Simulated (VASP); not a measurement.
Set up this calculation in VASP 6.6.1, as the native input.

| Property | Result |
| --- | --- |
| Task | single point |
| Functional | r2SCAN |
| Potentials or basis | VASP PAW PBE potentials, release 64 (Ga_d, O) |
| Cutoff | 520 eV |
| k mesh | 6 × 6 × 6 |
| Occupations | gaussian, width 0.05 eV |
| Spin | no spin polarisation |
| Dipole correction | no |
| Further INCAR settings | ALGO = Normal; EDIFF = 1e-06; NBANDS = 55 |

Crystal: Ga2O3.

```
CELL_PARAMETERS angstrom
2.49230 1.43893 4.48067
-2.49230 1.43893 4.48067
0.00000 -2.87786 4.48067
ATOMIC_POSITIONS crystal
Ga 0.34052 0.34052 0.34052
Ga 0.12972 0.12972 0.12972
Ga 0.65948 0.65948 0.65948
Ga 0.87028 0.87028 0.87028
O 0.54955 0.94229 0.25830
O 0.25830 0.54955 0.94229
O 0.94229 0.25830 0.54955
O 0.45045 0.05771 0.74170
O 0.74170 0.45045 0.05771
O 0.05771 0.74170 0.45045
```

This cell differs from its parent crystal: atoms displaced along a vibrational mode.

The input as run:

POSCAR

```
Ga2O3
1.0
    2.4923023535      1.4389314347      4.4806666158
   -2.4923023535      1.4389314347      4.4806666158
    0.0000000000     -2.8778628693      4.4806666158
Ga O
4 6
Direct
    0.3405236098      0.3405236098      0.3405236098
    0.1297189132      0.1297189132      0.1297189132
    0.6594763902      0.6594763902      0.6594763902
    0.8702810868      0.8702810868      0.8702810868
    0.5495471485      0.9422946581      0.2582996653
    0.2582996653      0.5495471485      0.9422946581
    0.9422946581      0.2582996653      0.5495471485
    0.4504528515      0.0577053419      0.7417003347
    0.7417003347      0.4504528515      0.0577053419
    0.0577053419      0.7417003347      0.4504528515
```

INCAR.step1

```
PREC     = Accurate       # precision mode
ENCUT    = 520            # plane-wave cutoff, eV
ISMEAR   = 0              # smearing method
SIGMA    = 0.05           # smearing width, eV
LREAL    = F              # projectors in reciprocal space
LASPH    = T              # aspherical terms in the spheres
NELM     = 60             # most SCF steps
NBANDS   = 55             # bands
GGA      = PE             # functional
ALGO     = Normal         # electronic algorithm
EDIFF    = 1E-4           # SCF threshold, eV
LWAVE    = T              # write WAVECAR
LCHARG   = F              # write CHGCAR
```

INCAR.step2

```
PREC     = Accurate       # precision mode
ENCUT    = 520            # plane-wave cutoff, eV
EDIFF    = 1E-6           # SCF threshold, eV
ISMEAR   = 0              # smearing method
SIGMA    = 0.05           # smearing width, eV
LREAL    = F              # projectors in reciprocal space
LASPH    = T              # aspherical terms in the spheres
NELM     = 60             # most SCF steps
ALGO     = Normal         # electronic algorithm
ISIF     = 2              # what is computed and relaxed
LWAVE    = F              # write WAVECAR
LCHARG   = F              # write CHGCAR
METAGGA  = R2SCAN         # meta-GGA
LMIXTAU  = T            
NBANDS   = 55             # bands
ISTART   = 1
```

KPOINTS

```
Automatic mesh
0
Gamma
  6 6 6
```

Potentials or basis: VASP PAW PBE potentials, release 64 (Ga_d, O).

Launch:

```bash
$ cat potpaw_PBE.64/Ga_d/POTCAR potpaw_PBE.64/O/POTCAR > POTCAR
$ cp INCAR.step1 INCAR
$ mpirun -np 1 vasp_std > vasp.out
$ cp INCAR.step2 INCAR
$ mpirun -np 1 vasp_std > vasp.out
```

Results of the run:

```
Pressure               : 5.2 GPa
Largest force          : 1.702 eV/Å
Band gap on the k mesh : 3.46 eV (least direct gap 3.70 eV)
```

Caveat: the cell differs from its parent crystal (atoms displaced along a vibrational mode); the cell stands under pressure; the PAW data sets were made with another functional, which shifts forces and pressure a little.

Wall time 14 min on 1 thread of Intel(R) Xeon(R) 6975P-C (Granite Rapids), on a shared host, peak memory 0.34 GiB.
